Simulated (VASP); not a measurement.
## ZrC (rocksalt type): electric field gradients with PBE

Crystal: ZrC (rocksalt type).

```
Zr C
1.0
     0.00000    2.33053    2.33053
     2.33053    0.00000    2.33053
     2.33053    2.33053    0.00000
Zr C
1 1
Direct
  0.00000 0.00000 0.00000
  0.50000 0.50000 0.50000
```

This cell differs from its parent crystal: volume scaled by 0.97.

- Program: VASP 6.6.1
- Task: electric field gradients
- Functional: PBE
- Potentials or basis: VASP PAW PBE potentials, release 64 (Zr_sv, C)
- Cutoff: 520 eV
- k mesh: 14 × 14 × 14
- Occupations: fermi-dirac, width 0.05 eV
- Spin: no spin polarisation
- Dipole correction: no
- Further INCAR settings: ALGO = Normal; EDIFF = 1e-08; NBANDS = 15

* Pressure: 7.5 GPa
* Band gap on the k mesh: zero (band 8 reaches 10.85 eV, above the bottom of band 9 at 9.56 eV)

Levels at points of the mesh, in eV from the Fermi level:
| k point | band 4 | band 5 | band 6 | band 7 | band 8 | band 9 | band 10 | band 11 | band 12 | band 13 |
| --- | --- | --- | --- | --- | --- | --- | --- | --- | --- | --- |
| (0.00, 0.00, 0.00) | -25.71 | -11.41 | 0.93 | 0.93 | 0.93 | 1.09 | 1.09 | 1.09 | 2.87 | 2.87 |
| (0.50, 0.00, 0.00) | -25.80 | -8.21 | -5.41 | -3.03 | -3.03 | 4.63 | 4.63 | 5.48 | 6.63 | 10.42 |
| (0.50, 0.50, 0.00) | -26.02 | -10.26 | -2.03 | -1.85 | 0.07 | 0.07 | 4.57 | 5.84 | 5.84 | 8.30 |

Run time: 23 s on 1 thread of Intel(R) Xeon(R) 6975P-C (Granite Rapids) (shared host), peak memory 0.18 GiB.

Caveat: without QUAD_EFG the Cq values of the log hold for a quadrupole moment of 1 mb, not for the nuclei.
